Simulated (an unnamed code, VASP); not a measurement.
## Two plane-wave programs on Na

File INCAR:

```
ALGO     = Normal         # electronic algorithm
EDIFF    = 1E-6           # SCF threshold, eV
EDIFFG   = -0.01          # ionic threshold
ENCUT    = 600            # plane-wave cutoff, eV
GGA      = PS             # functional
IBRION   = 2              # ionic algorithm
ISIF     = 3              # what is computed and relaxed
ISMEAR   = -1             # smearing method
LASPH    = T              # aspherical terms in the spheres
LCHARG   = F              # write CHGCAR
LREAL    = F              # projectors in reciprocal space
LWAVE    = F              # write WAVECAR
NELM     = 100            # most SCF steps
NSW      = 60             # ionic steps
PREC     = Accurate       # precision mode
SIGMA    = 0.05           # smearing width, eV
```

Contents of KPOINTS:

```
k-points
0
Gamma
  8 8 3
```

File POSCAR:

```
Na
1.0
    3.7003831212      0.0000000000      0.0000000000
   -1.8501915606      3.2046257867      0.0000000000
    0.0000000000      0.0000000000     12.5373215400
Na
4
Direct
    0.6666666667      0.3333333333      0.7500000000
    0.0000000000      0.0000000000      0.5000000000
    0.3333333333      0.6666666667      0.2500000000
    0.0000000000      0.0000000000      0.0000000000
```

Contents of input.yaml:

```yaml
crystal:
  lattice:
    - [3.7003831212, 0.0, 0.0]
    - [-1.8501915606, 3.2046257867, 0.0]
    - [0.0, 0.0, 12.53732154]
  atoms:
    - { symbol: Na, position: [0.6666666667, 0.3333333333, 0.75] }
    - { symbol: Na, position: [0.0, 0.0, 0.5] }
    - { symbol: Na, position: [0.3333333333, 0.6666666667, 0.25] }
    - { symbol: Na, position: [0.0, 0.0, 0.0] }
hamiltonian:
  xc: pbesol
  pseudopotentials: { kind: paw }
kpoints:
  mp_grid: { grid: [8, 8, 3] }
scf:
  occupations: { method: fermi_dirac, width: 0.05 }
output:
  forces: true
  stress: true
  eigenvalues: true
  write_density: true
  write_potential: true
  elf: true
  volumetric_format: npy
relax:
  f_tol: 0.01
  max_steps: 40
  cell: { stress_tol: 0.05 }
```

Alike in both runs: task relaxation of cell and atoms; functional PBEsol; k mesh 8 × 8 × 3; occupations fermi-dirac, width 0.05 eV; no spin polarisation.

|  | VASP | unnamed code |
| --- | --- | --- |
| version | VASP 6.6.1 | unnamed code |
| potentials or method | VASP PAW PBE potentials, release 64 (Na_pv) | unnamed-code PAW |
| plane-wave cutoff (eV) | 600 | 420 |
| valence electrons in the cell | 28 | 36 |

|  | VASP | unnamed code | unnamed code less VASP |
| --- | --- | --- | --- |
| gap on the k mesh at the Fermi level, each at its own relaxed structure (eV) | none | none | - |
| relaxed volume (Å³/atom) | 36.16 | 36.36 | +0.200 |
| relaxed length of the cell vector where the two differ most in proportion (Å) | 3.737 | 3.748 | +0.0102 |

VASP's potentials were made for PBE, not for PBEsol. A gap of «none» marks a metal or a gap that the smearing closes. VASP's potentials hold 28 valence electrons a cell and the unnamed code's 36, so a difference there can come from the potentials and not from the codes.

Noted on the unnamed code's run: the plane-wave basis is chosen anew once the cell has moved, so the energies of steps on either side of that aren't comparable.

How long it took:

|  | VASP | unnamed code |
| --- | --- | --- |
| wall time | not given | 7.1 s |
| run on | 1 core | 2 threads |
| processor | Intel Xeon 8259CL | Arm Neoverse V2 |
| launch command | `mpirun -np 1 vasp_std > vasp.out` | `dft run input.yaml --threads 2 --pin off --max-ram 5632MiB --backend cpu --events-out ev --progress --plain --runs-dir out` |

Each time is that of a single run on a shared host, so it is rough. The unnamed code's time covers its whole relaxation, of 5 steps. The unnamed code was a development build.
